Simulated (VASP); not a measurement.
Input of a VASP 6.6.1 run:

The input INCAR:

```
SYSTEM = Zr2CO2
PREC     = Accurate       ! precision mode
ENCUT    = 520            ! plane-wave cutoff, eV
EDIFF    = 1E-6           ! SCF threshold, eV
ISMEAR   = 0              ! smearing method
SIGMA    = 0.04           ! smearing width, eV
LREAL    = .FALSE.        ! projectors in reciprocal space
LASPH    = .TRUE.         ! aspherical terms in the spheres
NELM     = 120            ! most SCF steps
ALGO     = Normal         ! electronic algorithm
ISIF     = 2              ! what is computed and relaxed
LWAVE    = .FALSE.        ! write WAVECAR
LCHARG   = .FALSE.        ! write CHGCAR
LDIPOL   = .TRUE.       
IDIPOL   = 3            
DIPOL    = 0.5 0.5 0.612
GGA      = PS             ! functional
IVDW     = 12             ! dispersion correction
NBANDS   = 28             ! bands
GGA_COMPAT= .FALSE.      
NELMDL   = -8
```

File KPOINTS:

```
regular mesh
0
G
  12 12 1
  0 0 0
```

POSCAR

```
Zr2CO2
1.0
    3.1908417827      0.0000000000      0.0000000000
   -1.5954208914      2.7633500433      0.0000000000
    0.0000000000      0.0000000000     25.9200000000
O Zr C
2 2 1
Direct
    0.3333333333      0.6666666667      0.5219478285
    0.6666666667      0.3333333333      0.7030819808
    0.6666666667      0.3333333333      0.5583664617
    0.3333333333      0.6666666667      0.6661089740
    0.0000000000      0.0000000000      0.6122512295
```

Potentials or basis: VASP PAW PBE potentials, release 64 (O, Zr_sv, C).

Launch:

```console
$ cat potpaw_PBE.64/O/POTCAR potpaw_PBE.64/Zr_sv/POTCAR potpaw_PBE.64/C/POTCAR > POTCAR
$ mpirun -np 1 vasp_std > vasp.out
```

What does it give for the band gap on the k mesh?

0.71 eV (least direct gap 1.65 eV).

What does it give for the dispersion energy per atom?

-0.193 eV.

What does it give for the largest force?

0.262 eV/Å.

Forces on the atoms (eV/Å):
```
O    0.000  0.000 -0.262
O    0.000  0.000  0.044
Zr   0.000  0.000  0.186
Zr   0.000  0.000  0.022
C    0.000  0.000  0.010
```

Caveat: semilocal functionals underestimate gaps, and a narrow one can read as zero; the PAW data sets were made with another functional, which shifts forces and pressure a little.

Timing: the PBEsol+D3(BJ) single point behind this (5 atoms in its input) needed 2.7 min on one MPI rank of Intel Xeon (Emerald Rapids). The host was shared with other jobs.
